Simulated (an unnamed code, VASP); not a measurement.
**NiMoIrPdW in VASP and in the unnamed code**

The input INCAR:

```
SYSTEM = NiMoIrPdW
  ALGO = Normal
  EDIFF = 1E-6
  ENCUT = 520
  GGA = PE
  ISIF = 2
  ISMEAR = -1
  ISPIN = 2
  KPAR = 4
  LASPH = .True.
  LCHARG = .False.
  LMAXMIX = 4
  LORBIT = 11
  LREAL = .False.
  LWAVE = .False.
  MAGMOM = 1 1 1 1 0 0 0.6 0.6 0 0
  NBANDS = 72
  NELM = 150
  PREC = Accurate
  SIGMA = 0.05
```

Contents of KPOINTS:

```
k-points
0
Gamma
  8 8 2
  0 0 0
```

The input POSCAR:

```
NiMoIrPdW
1.0
    2.8069176019      0.0000000000      0.0000000000
   -1.4034588010      2.4308530944      0.0000000000
    0.0000000000      0.0000000000     22.1691638101
Ni Mo Pd Ir W
2 2 2 2 2
Direct
    0.3333300000      0.6666700000      0.0443300000
    0.6666700000      0.3333300000      0.9556200000
    0.6666700000      0.3333300000      0.3427000000
    0.6666700000      0.3333300000      0.7632000000
    0.3333300000      0.6666700000      0.4476800000
    0.3333300000      0.6666700000      0.6572300000
    0.3333300000      0.6666700000      0.2398800000
    0.3333300000      0.6666700000      0.8605000000
    0.6666700000      0.3333300000      0.1364600000
    0.6666700000      0.3333300000      0.5524000000
```

input.yaml

```yaml
crystal:
  lattice:
    - [2.8069176019, 0.0, 0.0]
    - [-1.403458801, 2.4308530944, 0.0]
    - [0.0, 0.0, 22.1691638101]
  atoms:
    - { symbol: Ni, position: [0.33333, 0.66667, 0.04433], spin: 1.0 }
    - { symbol: Ni, position: [0.66667, 0.33333, 0.95562], spin: 1.0 }
    - { symbol: Mo, position: [0.66667, 0.33333, 0.3427], spin: 1.0 }
    - { symbol: Mo, position: [0.66667, 0.33333, 0.7632], spin: 1.0 }
    - { symbol: Pd, position: [0.33333, 0.66667, 0.44768] }
    - { symbol: Pd, position: [0.33333, 0.66667, 0.65723] }
    - { symbol: Ir, position: [0.33333, 0.66667, 0.23988], spin: 0.6 }
    - { symbol: Ir, position: [0.33333, 0.66667, 0.8605], spin: 0.6 }
    - { symbol: W, position: [0.66667, 0.33333, 0.13646] }
    - { symbol: W, position: [0.66667, 0.33333, 0.5524] }
kpoints:
  mp_grid: { grid: [8, 8, 2] }
scf:
  occupations: { method: fermi_dirac, width: 0.05 }
hamiltonian:
  xc: pbe
  pseudopotentials: { kind: all_electron, lapw: { basis_error: 0.003 } }
magnetization:
  spin_polarized: true
output:
  forces: true
  stress: true
  eigenvalues: true
```

Change from the starting cell: volume scaled by 1.04.

Alike in both runs: task single point; functional PBE; k mesh 8 × 8 × 2; occupations fermi-dirac, width 0.05 eV; collinear spin.

|  | VASP | unnamed code |
| --- | --- | --- |
| version | VASP 6.6.1 | unnamed code |
| potentials or method | VASP PAW PBE potentials, release 64 (Ni, Mo_sv, Pd, Ir, W_sv), cutoff 520 eV | all-electron LAPW, scalar-relativistic |

The unnamed code gave:

| Item | Value |
| --- | --- |
| gap on the k mesh at the Fermi level (eV) | none |
| pressure (GPa) | -9.2 |
| traceless stress, the component that is largest in VASP (GPa) | 0.22 |
| rms of the force components (eV/Å) | 0.088 |
| net moment per atom (μB) | 0.00 |

Question: What did VASP give for the same quantities?

Answer: gap on the k mesh at the Fermi level (eV): none; pressure (GPa): -9.1; traceless stress, the component that is largest in VASP (GPa): 0.18; rms of the force components (eV/Å): 0.085; net moment per atom (μB): 0.00.

Atom by atom the forces differ by 0.004 eV/Å (rms over components). A gap of «none» marks a metal or a gap that the smearing closes. The unnamed code ran all-electron here, and VASP with PAW potentials.

Neither program's run includes spin-orbit coupling. Noted on the unnamed code's run: the k mesh is thin for a metal, which can move the energy by tens of meV per atom.

How long it took:

- unnamed code: 232 s of wall time on 8 threads of an Intel Xeon Platinum 8259CL (Skylake/Cascade Lake), started by `dft run input.yaml --threads 8 --pin off --max-ram 24576MiB --backend cpu --events-out ev --progress --plain --runs-dir out`.

Each run was timed once on a host shared with other jobs, which can slow it. A time includes anything else that the run computed. The unnamed code was a development build.
